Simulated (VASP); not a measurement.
A run of VASP 6.6.1 is set up as follows.

Contents of INCAR:

```
SYSTEM = PdS2
PREC     = Accurate       ! precision mode
ENCUT    = 400            ! plane-wave cutoff, eV
EDIFF    = 1E-6           ! SCF threshold, eV
ISMEAR   = 0              ! smearing method
SIGMA    = 0.05           ! smearing width, eV
LREAL    = .FALSE.        ! projectors in reciprocal space
LASPH    = .TRUE.         ! aspherical terms in the spheres
NELM     = 120            ! most SCF steps
ALGO     = Normal         ! electronic algorithm
ISIF     = 2              ! what is computed and relaxed
LWAVE    = .FALSE.        ! write WAVECAR
LCHARG   = .FALSE.        ! write CHGCAR
LDIPOL   = .TRUE.       
IDIPOL   = 3            
DIPOL    = 0.5 0.5 0.500
GGA      = PE             ! functional
IVDW     = 12             ! dispersion correction
NBANDS   = 18             ! bands
GGA_COMPAT= .FALSE.      
NELMDL   = -8
```

File KPOINTS:

```
regular mesh
0
G
  12 12 1
  0 0 0
```

POSCAR

```
PdS2
1.0
    3.1564498400      0.0000000000      0.0000000000
   -1.5782249200      2.7335657500      0.0000000000
    0.0000000000      0.0000000000     19.9633439138
Pd S
1 2
Direct
    0.0000000000      0.0000000000      0.5000000000
    0.3333333300      0.6666666700      0.5742196279
    0.3333333300      0.6666666700      0.4257803721
```

Potentials or basis: VASP PAW PBE potentials, release 64 (Pd, S).

Run with:

```bash
$ cat potpaw_PBE.64/Pd/POTCAR potpaw_PBE.64/S/POTCAR > POTCAR
$ mpirun -np 1 vasp_std > vasp.out
```

(1) What does it give for the dispersion energy per atom?

(2) What does it give for the band gap on the k mesh?

(3) Estimate the largest force.

Answers

(1) -0.313 eV.

(2) zero (bands 11 and 12 overlap by 1.26 eV).

(3) 1.348 eV/Å.

The PBE+D3(BJ) single point behind this (3 atoms in its input) took 2.2 min (wall time) on one MPI rank of Intel Xeon 8481C. The host was shared, so the time is rough.
